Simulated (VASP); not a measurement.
Input of a VASP 6.6.1 run:

File INCAR:

```
SYSTEM = Na
PREC = Accurate ; ENCUT = 520
EDIFF = 1E-8 ; ISMEAR = -1
SIGMA = 0.03 ; LREAL = .FALSE.
LASPH = .TRUE. ; NELM = 80
ALGO = Normal ; ISIF = 2
LWAVE = .FALSE. ; LCHARG = .FALSE.
GGA = PE ; LEFG = .TRUE.
NBANDS = 14
```

KPOINTS

```
regular mesh
0
G
  10 10 10
  0 0 0
```

Contents of POSCAR:

```
Na
1.0
    0.0000000000      3.7873748323      3.7873748323
    3.7873748323      0.0000000000      3.7873748323
    3.7873748323      3.7873748323      0.0000000000
Na
2
Direct
    0.0000000000      0.0000000000      0.0000000000
    0.2500000000      0.2500000000      0.2500000000
```

Potentials or basis: VASP PAW PBE potentials, release 64 (Na_pv).

Launch:

```console
$ cat potpaw_PBE.64/Na_pv/POTCAR > POTCAR
$ mpirun -np 1 vasp_std > vasp.out
```

**Question.** What does it give for the band gap on the k mesh?

**Answer.** Zero (bands 7 and 8 overlap by 0.65 eV).

**Question.** Estimate the pressure.

**Answer.** 0.0 GPa.

The VASP run behind this (2 atoms in its input) took 55 s of wall time on one MPI rank of Intel Xeon 8481C. The host was shared with other jobs.
